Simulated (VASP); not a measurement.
Write the native input for VASP 6.6.1 that does the following.

```
Task                   : single point
Functional             : PBE
Potentials or basis    : VASP PAW PBE potentials, release 64 (Si, C)
Cutoff                 : 520 eV
k mesh                 : 6 × 6 × 2
Occupations            : gaussian, width 0.1 eV
Spin                   : no spin polarisation
Dipole correction      : no
Further INCAR settings : ALGO = Normal; EDIFF = 1e-06; NBANDS = 16
```

The structure of Si3C lies in POSCAR:

```
Si3C
1.0
    2.6517100680      0.0000000000      0.0000000000
    0.0000000000      2.6517100680      0.0000000000
    0.0000000000      0.0000000000      7.0824827414
Si C
3 1
Direct
    0.0000000000      0.0000000000      0.0000000000
    0.5000000000      0.5000000000      0.3312955639
    0.5000000000      0.5000000000      0.6687044361
    0.0000000000      0.0000000000      0.5000000000
```

The input as run:

INCAR

```
SYSTEM = Si3C
PREC = Accurate ; ENCUT = 520
EDIFF = 1E-6 ; ISMEAR = 0
SIGMA = 0.1 ; LREAL = .FALSE.
LASPH = .TRUE. ; NELM = 80
ALGO = Normal ; ISIF = 2
LWAVE = .FALSE. ; LCHARG = .FALSE.
GGA = PE ; NBANDS = 16
```

KPOINTS

```
Automatic mesh
0
G
  6 6 2
  0 0 0
```

Potentials or basis: VASP PAW PBE potentials, release 64 (Si, C).

Run with:

```bash
$ cat potpaw_PBE.64/Si/POTCAR potpaw_PBE.64/C/POTCAR > POTCAR
$ mpirun -np 1 vasp_std > vasp.out
```

Results of the run:

```
Pressure               : -0.1 GPa
Largest force          : 0.018 eV/Å
Band gap on the k mesh : zero (bands 8 and 9 overlap by 4.69 eV)
```

Caveat: the k points lie up to 0.44 Å⁻¹ apart, too coarse for converged energies and pressures of a metal.

Wall time 7.4 s on 1 thread of Intel(R) Xeon(R) 6975P-C (Granite Rapids) (shared host), peak memory 0.15 GiB.
